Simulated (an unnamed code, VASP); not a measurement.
# HgTe in VASP and in the unnamed code

File INCAR:

```
  PREC = Accurate
  ENCUT = 520
  EDIFF = 1E-6
  ISMEAR = -1
  SIGMA = 0.02
  LREAL = F
  LASPH = T
  NELM = 60
  ALGO = Normal
  ISIF = 2
  LWAVE = F
  LCHARG = F
  GGA = PE
  NBANDS = 16
```

Contents of KPOINTS:

```
regular mesh
0
Gamma
  6 6 6
```

The input POSCAR:

```
HgTe
1.0
    0.0082228947      3.2891578888      3.2891578888
    3.2891578888      0.0082228947      3.2891578888
    3.2973807835      3.2973807835      0.0000000000
Hg Te
1 1
Direct
    0.0005278108      0.0005278108     -0.0005278108
    0.2494721892      0.2494721892      0.2505278108
```

Input for the unnamed code:

```yaml
crystal:
  lattice:
    - [0.0082228947, 3.2891578888, 3.2891578888]
    - [3.2891578888, 0.0082228947, 3.2891578888]
    - [3.2973807835, 3.2973807835, 0.0]
  atoms:
    - { symbol: Hg, position: [0.0005278108, 0.0005278108, -0.0005278108] }
    - { symbol: Te, position: [0.2494721892, 0.2494721892, 0.2505278108] }
kpoints:
  mp_grid: { grid: [6, 6, 6] }
  band_path:
    path:
      - [0.0, 0.0, 0.0]
      - [-0.5, -0.5, 0.0]
      - [-0.375, -0.375, 0.25]
      - [-0.375, 0.0, 0.375]
      - [0.0, 0.0, 0.5]
      - [-0.5, -0.25, 0.25]
    npoints: 1
hamiltonian:
  xc: pbe
scf:
  occupations: { method: fermi_dirac, width: 0.02 }
  n_extra_bands: 4
output:
  forces: true
  stress: true
  eigenvalues: true
```

Change from the starting cell: shear_xy strain +0.5%.

Alike in both runs: task single point; functional PBE; k mesh 6 × 6 × 6; occupations fermi-dirac, width 0.02 eV; no spin polarisation.

|  | VASP | unnamed code |
| --- | --- | --- |
| version | VASP 6.6.1 | unnamed code |
| potentials or method | VASP PAW PBE potentials, release 64 (Hg, Te) | plane waves, PAW |
| plane-wave cutoff (eV) | 520 | 420 |
| valence electrons in the cell | 18 | 36 |

```csv
,VASP,unnamed code,unnamed code less VASP
pressure (GPa),1.3,1.3,-0.05
"traceless stress, the component that is largest in VASP (GPa)",-0.09,-0.09,0.000
```

VASP's potentials hold 18 valence electrons a cell and the unnamed code's 36, so a difference there can come from the potentials and not from the codes.

Spin-orbit coupling is off throughout.
